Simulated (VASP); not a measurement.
Crystal: Mn3GeO4.

```
Mn Ge O
1.0
     4.64151    0.00000    0.00000
     0.00000    4.64151    0.00000
     0.00000    0.00000    4.64151
Mn Ge O
3 1 4
Direct
  0.50000 0.00000 0.00000
  0.00000 0.50000 0.00000
  0.00000 0.00000 0.50000
  0.00000 0.00000 0.00000
  0.23500 0.23500 0.23500
  0.23500 0.76500 0.76500
  0.76500 0.76500 0.23500
  0.76500 0.23500 0.76500
```

| Property | Result |
| --- | --- |
| Program | VASP 6.6.1 |
| Task | relaxation of cell and atoms |
| Functional | PBE |
| Potentials or basis | VASP PAW PBE potentials, release 64 (Mn_pv, Ge_d, O) |
| Cutoff | 600 eV |
| k mesh | 4 × 4 × 4 |
| Occupations | gaussian, width 0.1 eV |
| Spin | collinear spin, ferromagnetic start |
| Starting moments | [3.8, 3.8, 3.8, 0.0, 0.28, 0.28, 0.28, 0.28] μB |

At the start: pressure 41.0 GPa; volume 12.50 Å³/atom.

Problem. Where does the relaxation end?

Solution. Over 16 steps the energy falls by 536.3 meV/atom and the volume is 20.06 Å³/atom (+60.5 %); space group P-43m (No. 215, to 0.1 Å) before and after; moment 14.33 μB per cell.

The path:
| step | energy change (eV) | largest force (eV/Å) | pressure (GPa) | volume (Å³) |
| --- | --- | --- | --- | --- |
| 1 | 0.0000 | 2.5211 | 40.97 | 99.99 |
| 2 | -2.3824 | 2.2341 | -11.34 | 153.75 |
| 3 | -3.5762 | 0.8155 | 0.62 | 130.36 |
| 4 | -3.5772 | 0.7629 | 1.09 | 129.70 |
| 5 | -3.6844 | 0.6340 | 0.97 | 131.98 |
| 6 | -3.9060 | 0.3710 | 0.30 | 139.01 |
| 7 | -4.1391 | 0.4984 | -1.49 | 153.80 |
| 8 | -1.9858 | 6.1972 | 5.27 | 186.47 |
| 9 | -4.2115 | 0.4398 | -0.99 | 155.47 |
| 10 | -4.0721 | 1.1922 | 0.17 | 170.50 |
| 11 | -4.2636 | 0.3533 | -1.06 | 158.57 |
| 12 | -4.2688 | 0.1587 | -0.79 | 164.37 |
| 13 | -4.2834 | 0.1857 | -1.03 | 161.13 |
| 14 | -4.2844 | 0.1262 | -1.00 | 161.81 |
| 15 | -4.1298 | 1.1398 | 5.08 | 154.11 |
| 16 | -4.2902 | 0.0322 | -0.17 | 160.52 |

Final structure:
```
CELL_PARAMETERS angstrom
5.43470 0.00000 0.00000
0.00000 5.43470 0.00000
0.00000 0.00000 5.43470
ATOMIC_POSITIONS crystal
Mn 0.50000 0.00000 0.00000
Mn 0.00000 0.50000 0.00000
Mn 0.00000 0.00000 0.50000
Ge 0.00000 0.00000 0.00000
O 0.19313 0.19313 0.19313
O 0.19313 0.80687 0.80687
O 0.80687 0.80687 0.19313
O 0.80687 0.19313 0.80687
```

Caveat: the volume moved by over 15 % at a fixed basis, so the end points are rough; the run started ferromagnetic, and an antiferromagnetic order may lie lower in energy.

The PBE cell relaxation behind this (8 atoms in its input) took 40 min of wall time on one MPI rank of Intel Xeon 8259CL. Launch command: `mpirun -np 1 vasp_std > vasp.out`. The host was shared with other jobs.
